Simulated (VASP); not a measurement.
## ZnS: single point with PBE

The system is ZnS.

```xyz
2
Lattice="0.0000 2.7753 2.7753 2.7753 0.0000 2.7753 2.7753 2.7753 0.0000" Properties=species:S:1:pos:R:3 pbc="T T T"
Zn    1.3876    1.3876    1.3876
S     0.0000    0.0000    0.0000
```

```json
{
 "Program": "VASP 6.6.1",
 "Task": "single point",
 "Functional": "PBE",
 "Potentials or basis": "VASP PAW PBE potentials, release 64 (Zn, S)",
 "Cutoff": "500 eV",
 "k mesh": "8 × 8 × 8",
 "Occupations": "gaussian, width 0.02 eV",
 "Spin": "no spin polarisation"
}
```

| Item | Value |
| --- | --- |
| Pressure | -3.5 GPa |
| Band gap on the k mesh | 1.77 eV |

Levels at points of the mesh, in eV from the valence-band top:
| k point | band 5 | band 6 | band 7 | band 8 | band 9 | band 10 | band 11 | band 12 | band 13 | band 14 |
| --- | --- | --- | --- | --- | --- | --- | --- | --- | --- | --- |
| (0.00, 0.00, 0.00) | -5.65 | -5.65 | 0.00 | 0.00 | 0.00 | 1.77 | 6.44 | 6.44 | 6.44 | 11.42 |
| (0.50, 0.00, 0.00) | -5.62 | -5.47 | -4.78 | -0.76 | -0.76 | 3.14 | 6.96 | 6.96 | 8.56 | 11.82 |
| (0.50, 0.50, 0.00) | -5.59 | -5.46 | -4.25 | -1.94 | -1.94 | 3.58 | 4.05 | 10.44 | 11.42 | 11.42 |

It took 13 s on 1 thread of Intel Xeon 8481C, on a shared host, peak memory 0.17 GiB.

Caveat: the cell stands under tension.
